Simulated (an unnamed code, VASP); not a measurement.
## PtS2: VASP beside the unnamed code

The input INCAR:

```
SYSTEM = PtS2
PREC = Accurate
ENCUT = 570
EDIFF = 1E-7
ISMEAR = -1
SIGMA = 0.05
LREAL = .FALSE.
LASPH = .TRUE.
NELM = 120
ALGO = Normal
ISIF = 3
LWAVE = .FALSE.
LCHARG = .FALSE.
GGA = PS
IBRION = 2
NSW = 60
EDIFFG = -0.01
GGA_COMPAT = .FALSE.
NELMIN = 4
```

The input KPOINTS:

```
Automatic mesh
0
G
  9 9 5
  0 0 0
```

POSCAR

```
PtS2
1.0
    3.5432000000      0.0000000000      0.0000000000
   -1.7716000000      3.0685012107      0.0000000000
    0.0000000000      0.0000000000      5.0388000000
Pt S
1 2
Direct
    0.0000000000      0.0000000000      0.0000000000
    0.6666666667      0.3333333333      0.7730000000
    0.3333333333      0.6666666667      0.2270000000
```

File input.yaml:

```yaml
crystal:
  lattice:
    - [3.5432, 0.0, 0.0]
    - [-1.7716, 3.0685012107, 0.0]
    - [0.0, 0.0, 5.0388]
  atoms:
    - { symbol: Pt, position: [0.0, 0.0, 0.0] }
    - { symbol: S, position: [0.6666666667, 0.3333333333, 0.773] }
    - { symbol: S, position: [0.3333333333, 0.6666666667, 0.227] }
hamiltonian:
  xc: pbesol
  pseudopotentials: { kind: paw }
kpoints:
  mp_grid: { grid: [9, 9, 5] }
scf:
  occupations: { method: fermi_dirac, width: 0.05 }
output:
  forces: true
  stress: true
  eigenvalues: true
relax:
  f_tol: 0.01
  max_steps: 40
  cell: { stress_tol: 0.05 }
```

Alike in both runs: task relaxation of cell and atoms; functional PBEsol; k mesh 9 × 9 × 5; occupations fermi-dirac, width 0.05 eV; no spin polarisation.

```csv
,VASP,unnamed code
version,VASP 6.6.1,unnamed code
potentials or method,"VASP PAW PBE potentials, release 64 (Pt_sv_GW, S)",unnamed-code PAW
plane-wave cutoff (eV),570,420
valence electrons in the cell,30,30
```

VASP gave:

```
gap on the k mesh at the Fermi level, each at its own relaxed structure (eV)  : 0.26
relaxed volume (Å³/atom)                                                      : 17.41
relaxed length of the cell vector where the two differ most in proportion (Å) : 4.741
```

Problem. What did the unnamed code give for the same quantities?

Solution. gap on the k mesh at the Fermi level, each at its own relaxed structure (eV): 0.28; relaxed volume (Å³/atom): 17.52; relaxed length of the cell vector where the two differ most in proportion (Å): 4.758.

VASP's potentials were made for PBE, not for PBEsol.

Spin-orbit coupling is off throughout. Noted on the unnamed code's run: odd divisions of the mesh miss points on the zone boundary, where band edges often lie, so the gap on the mesh can be too wide; the plane-wave basis is chosen anew once the cell has moved, so the energies of steps on either side of that aren't comparable.

Run times:

|  | VASP | unnamed code |
| --- | --- | --- |
| wall time | not given | 7.2 s |
| run on | 1 core | 2 threads |
| processor | Intel Xeon Platinum 8488C (Sapphire Rapids) | Intel Xeon Platinum 8488C (Sapphire Rapids) |
| launch command | `mpirun -np 1 vasp_std > vasp.out` | `dft run input.yaml --threads 2 --pin off --max-ram 5632MiB --backend cpu --events-out ev --progress --plain --runs-dir out` |

Each run was timed once on a host shared with other jobs, which can slow it. The unnamed code's time covers its whole relaxation, of 7 steps. The unnamed code was a development build. These times show the scale of the cost.
